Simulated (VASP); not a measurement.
Here is a VASP 6.6.1 calculation.

Contents of INCAR:

```
PREC = Accurate
ENCUT = 500
EDIFF = 1E-6
ISMEAR = -1
SIGMA = 0.1
LREAL = False
LASPH = True
NELM = 200
ALGO = Normal
ISIF = 2
LWAVE = False
LCHARG = False
ISPIN = 2
MAGMOM = 0 0 0 0
LORBIT = 11
LMAXMIX = 4
GGA = PE
NBANDS = 42
ISYM = 0
GGA_COMPAT = False
```

The input KPOINTS:

```
Automatic mesh
0
Gamma
  2 2 2
```

File POSCAR:

```
Rh
1.0
    3.7480305750      0.0000000000      0.0000000000
    0.0000000000      3.7480305750      0.0000000000
    0.0000000000      0.0000000000      3.7480305750
Rh
4
Direct
    0.0122821980      0.0072361420     -0.0074648910
    0.0090125720      0.5128361440      0.4868907490
    0.5042243510     -0.0155875120      0.5150689460
    0.5015845730      0.5051466870      0.0030903530
```

Potentials or basis: VASP PAW PBE potentials, release 64 (Rh_pv).

Run with:

```sh
$ cat potpaw_PBE.64/Rh_pv/POTCAR > POTCAR
$ mpirun -np 1 vasp_std > vasp.out
```

Task: Predict the net moment.

Result: 0.00 μB per cell.

Task: Estimate the largest force.

Result: 3.245 eV/Å.

Task: Predict the pressure.

Result: 16.5 GPa.

Forces in eV/Å, atoms in the order of the input:
```
Rh  -0.865 -0.275  0.923
Rh  -0.461 -1.589  1.451
Rh   0.499  2.516 -1.988
Rh   0.827 -0.652 -0.386
```

Caveat: the k points lie up to 0.84 Å⁻¹ apart, too coarse for converged energies and pressures of a metal; forces of over 1 eV/Å act on the atoms, so gaps and moduli don't describe the material at rest.

Cost: the PBE single point behind this (4 atoms in its input) needed 54 s of wall time on one MPI rank of Intel Xeon 8481C. The host was shared, so the time is rough.
